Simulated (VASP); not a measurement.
A run of VASP 6.6.1:

Contents of INCAR:

```
PREC     = Accurate       # precision mode
ENCUT    = 520            # plane-wave cutoff, eV
EDIFF    = 1E-6           # SCF threshold, eV
ISMEAR   = 0              # smearing method
SIGMA    = 0.2            # smearing width, eV
LREAL    = False          # projectors in reciprocal space
LASPH    = True           # aspherical terms in the spheres
NELM     = 80             # most SCF steps
ALGO     = Normal         # electronic algorithm
ISIF     = 2              # what is computed and relaxed
LWAVE    = False          # write WAVECAR
LCHARG   = False          # write CHGCAR
GGA      = PE             # functional
NBANDS   = 41             # bands
```

Contents of KPOINTS:

```
Automatic mesh
0
Gamma
  6 6 6
```

POSCAR

```
Hf3TiN4
1.0
    4.4907279493     -0.0012116308     -0.0000067318
   -0.0012171020      4.4912657466      0.0004531122
   -0.0000065520      0.0004506127      4.4908213593
Hf Ti N
3 1 4
Direct
    0.4999993984      0.0000001832     -0.0000055251
    0.0000005353      0.0000013132      0.5000055089
   -0.0000011704      0.4999985677     -0.0000055735
    0.5000032754      0.5000037758      0.5000025068
   -0.0000018696      0.5000009372      0.5000002445
    0.5000002120      0.4999994685     -0.0000022846
   -0.0000018717     -0.0000023102      0.0000053015
    0.5000014905     -0.0000019356      0.4999998214
```

Potentials or basis: VASP PAW PBE potentials, release 64 (Hf_pv, Ti_sv, N).

Launch:

```bash
$ cat potpaw_PBE.64/Hf_pv/POTCAR potpaw_PBE.64/Ti_sv/POTCAR potpaw_PBE.64/N/POTCAR > POTCAR
$ mpirun -np 1 vasp_std > vasp.out
```

Hardware: 1 thread of AMD EPYC 7R13, on a shared host.

Question: How long does it take, and how much memory?

Answer: Run time: 13 min on 1 thread of AMD EPYC 7R13, with other jobs on the host, peak memory 0.47 GiB. Counts: scf iterations 17, k points 112.
